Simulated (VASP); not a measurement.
Input of a VASP 6.6.1 run:

File INCAR:

```
PREC     = Accurate       # precision mode
ENCUT    = 520            # plane-wave cutoff, eV
EDIFF    = 1E-6           # SCF threshold, eV
ISMEAR   = 0              # smearing method
SIGMA    = 0.1            # smearing width, eV
LREAL    = False          # projectors in reciprocal space
LASPH    = True           # aspherical terms in the spheres
NELM     = 60             # most SCF steps
ALGO     = Fast           # electronic algorithm
ISIF     = 2              # what is computed and relaxed
LWAVE    = False          # write WAVECAR
LCHARG   = True           # write CHGCAR
GGA      = PE             # functional
LELF     = True           # ELF
LVHAR    = True         
NBANDS   = 44             # bands
```

KPOINTS

```
Automatic mesh
0
Gamma
  12 12 2
```

File POSCAR:

```
SrNb
1.0
    3.8057402615      0.0000000000      0.0000000000
   -1.9028701307      3.2958677466      0.0000000000
    0.0000000000      0.0000000000     15.6951191124
Sr Nb
3 3
Direct
    0.0000000000      0.0000000000      0.2293088009
    0.6666666667      0.3333333333      0.0000000000
    0.0000000000      0.0000000000      0.7706911991
    0.0000000000      0.0000000000      0.5000000000
    0.6666666667      0.3333333333      0.4016064057
    0.6666666667      0.3333333333      0.5983935943
```

Potentials or basis: VASP PAW PBE potentials, release 64 (Sr_sv, Nb_sv).

Command:

```console
$ cat potpaw_PBE.64/Sr_sv/POTCAR potpaw_PBE.64/Nb_sv/POTCAR > POTCAR
$ mpirun -np 1 vasp_std > vasp.out
```

(1) Predict the largest force.

(2) What does it give for the band gap on the k mesh?

Answers

(1) 0.023 eV/Å.

(2) zero (an odd number of electrons rules out a gap without spin polarisation).

Timing: the PBE single point behind this (6 atoms in its input) took 18 min on one MPI rank of Intel Xeon Platinum 8259CL (Skylake/Cascade Lake). The host was shared with other jobs, which can slow a run.
